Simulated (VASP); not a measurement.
Input of a VASP 6.6.1 run:

Contents of POSCAR:

```
Ir
1.0
    2.9045393760      0.0000000000      0.0000000000
   -1.4522696880      2.5154048859      0.0000000000
    0.0000000000      0.0000000000      4.0040891810
Ir
2
Direct
    0.6666666667      0.3333333333      0.7500000000
    0.3333333333      0.6666666667      0.2500000000
```

INCAR.step1

```
SYSTEM = Ir
  ALGO = Normal
  EDIFF = 1E-4
  ENCUT = 520
  GGA = PE
  ISMEAR = 0
  LASPH = .True.
  LCHARG = .False.
  LREAL = .False.
  LWAVE = .True.
  NBANDS = 16
  NELM = 60
  PREC = Accurate
  SIGMA = 0.15
```

File INCAR.step2:

```
SYSTEM = Ir
  ALGO = Normal
  EDIFF = 1E-6
  ENCUT = 520
  ISIF = 2
  ISMEAR = 0
  ISTART = 1
  LASPH = .True.
  LCHARG = .False.
  LMIXTAU = .True.
  LREAL = .False.
  LWAVE = .False.
  METAGGA = R2SCAN
  NBANDS = 16
  NELM = 60
  PREC = Accurate
  SIGMA = 0.15
```

File KPOINTS:

```
k-points
0
Gamma
  24 24 12
  0 0 0
```

Potentials or basis: VASP PAW PBE potentials, release 64 (Ir).

Launch:

```console
$ cat potpaw_PBE.64/Ir/POTCAR > POTCAR
$ cp INCAR.step1 INCAR
$ mpirun -np 1 vasp_std > vasp.out
$ cp INCAR.step2 INCAR
$ mpirun -np 1 vasp_std > vasp.out
```

(1) Estimate the band gap on the k mesh.

(2) What does it give for the pressure?

## Answers

(1) zero (bands 9 and 10 overlap by 2.30 eV).

(2) 4.0 GPa.

Caveat: the stress differs along the axes, from -10 to 32 GPa; the PAW data sets were made with another functional, which shifts forces and pressure a little; spin-orbit coupling is left out, which moves the levels of the heavy elements.

Run time: the r2SCAN single point behind this (2 atoms in its input) took 13 min of wall time on one MPI rank of Intel Xeon 8259CL. The host was shared, so the time is rough.
